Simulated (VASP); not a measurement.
A run of VASP 6.6.1:

INCAR

```
  PREC = Accurate
  ENCUT = 520
  EDIFF = 1E-7
  ISMEAR = -1
  SIGMA = 0.05
  LREAL = False
  LASPH = True
  NELM = 150
  ALGO = Normal
  ISIF = 2
  LWAVE = False
  LCHARG = False
  LMAXMIX = 4
  LDAU = True
  LDAUTYPE = 2
  LDAUL = -1 2 -1
  LDAUU = 0 1 0
  LDAUJ = 0 0 0
  LDAUPRINT = 1
  GGA = PE
  NBANDS = 51
  KPAR = 2
```

KPOINTS

```
regular mesh
0
Gamma
  7 7 4
```

File POSCAR:

```
BaTiO3
1.0
    4.0196671431      0.0040091417     -0.0000007362
    0.0040091417      4.0188842439     -0.0000023370
   -0.0000014724     -0.0000046739      8.2664108013
Ba Ti O
2 2 6
Direct
    0.4967572660      0.4967989180      0.2570044457
    0.5032471803      0.5032118335      0.7570016675
   -0.0144554326      0.9856987204      0.0151678742
    1.0144463033      1.0143054667      0.5151698179
    0.5123350443      1.0075263029      0.9951777556
    0.4876589465      0.9924741828      0.4951784411
    1.0076267821      0.5121884557      0.9951570509
    0.9923802046      0.4877951097      0.4951574259
    0.9995327974     -0.0004645237      0.2374922367
    0.0004709079      0.0004655440      0.7374932746
```

Potentials or basis: VASP PAW PBE potentials, release 64 (Ba_sv, Ti_sv, O).

Command:

```console
$ cat potpaw_PBE.64/Ba_sv/POTCAR potpaw_PBE.64/Ti_sv/POTCAR potpaw_PBE.64/O/POTCAR > POTCAR
$ mpirun -np 2 vasp_std > vasp.out
```

Hardware: 2 MPI ranks on Intel(R) Xeon(R) 6975P-C (Granite Rapids) (shared host).

**Question.** Estimate the wall time of this run.

**Answer.** Run time: 3.9 min on 2 MPI ranks on Intel(R) Xeon(R) 6975P-C (Granite Rapids) (shared host), peak memory 0.61 GiB a rank. Counts: scf iterations 19, k points 99.
